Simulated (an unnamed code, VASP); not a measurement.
**One calculation of Be2C, two programs**

File INCAR:

```
SYSTEM = Be2C
ALGO = Normal
EDIFF = 1E-6
ENCUT = 600
GGA = CA
GGA_COMPAT = .False.
ISIF = 2
ISMEAR = 0
LASPH = .True.
LCHARG = .True.
LELF = .True.
LREAL = .False.
LVHAR = .True.
LWAVE = .False.
NBANDS = 11
NELM = 120
PREC = Accurate
SIGMA = 0.05
```

The input KPOINTS:

```
k-points
0
Gamma
  10 10 10
  0 0 0
```

POSCAR

```
Be2C
1.0
    0.0000000000      2.1339007426      2.1339007426
    2.1339007426      0.0000000000      2.1339007426
    2.1339007426      2.1339007426      0.0000000000
Be C
2 1
Direct
    0.2500000000      0.2500000000      0.2500000000
    0.7500000000      0.7500000000      0.7500000000
    0.0000000000      0.0000000000      0.0000000000
```

Input for the unnamed code:

```yaml
crystal:
  lattice:
    - [0.0, 2.1339007426, 2.1339007426]
    - [2.1339007426, 0.0, 2.1339007426]
    - [2.1339007426, 2.1339007426, 0.0]
  atoms:
    - { symbol: Be, position: [0.25, 0.25, 0.25] }
    - { symbol: Be, position: [0.75, 0.75, 0.75] }
    - { symbol: C, position: [0.0, 0.0, 0.0] }
basis:
  ecutwfc: 420
  ecutrho_ratio: 4
kpoints:
  mp_grid: { grid: [10, 10, 10] }
hamiltonian:
  xc: lda
scf:
  occupations: { method: gaussian, width: 0.05 }
output:
  forces: true
  stress: true
  eigenvalues: true
```

Alike in both runs: task single point; functional LDA; k mesh 10 × 10 × 10; occupations gaussian, width 0.05 eV; no spin polarisation.

```csv
,VASP,unnamed code
version,VASP 6.6.1,unnamed code
potentials or method,"VASP PAW LDA potentials, release 64 (Be, C)","scalar-relativistic, plane waves, PAW"
plane-wave cutoff (eV),600,420
valence electrons in the cell,8,8
```

The unnamed code gave:

```
gap on the k mesh at the Fermi level (eV) : 1.20
least direct gap on the mesh (eV)         : 4.11
pressure (GPa)                            : 0.1
```

Q: Which values does VASP return?

A: gap on the k mesh at the Fermi level (eV): 1.20; least direct gap on the mesh (eV): 4.10; pressure (GPa): 0.6.

LDA's correlation is that of Perdew and Zunger in VASP and of Perdew and Wang (1992) in the unnamed code.

Cost of the runs:

|  | unnamed code | VASP |
| --- | --- | --- |
| wall time | 0.34 s | not given |
| run on | 4 threads | 1 core |
| processor | Arm Neoverse V1 | Intel Xeon 8259CL |
| launch command | `dft run input.yaml --threads 4 --pin off --max-ram 8192MiB --backend cpu --events-out ev --progress --plain --runs-dir out` | `mpirun -np 1 vasp_std > vasp.out` |

Each run was timed once on a shared host, so it is rough. A time includes anything else that the run computed. The unnamed code was a development build. These times show the scale of the cost.
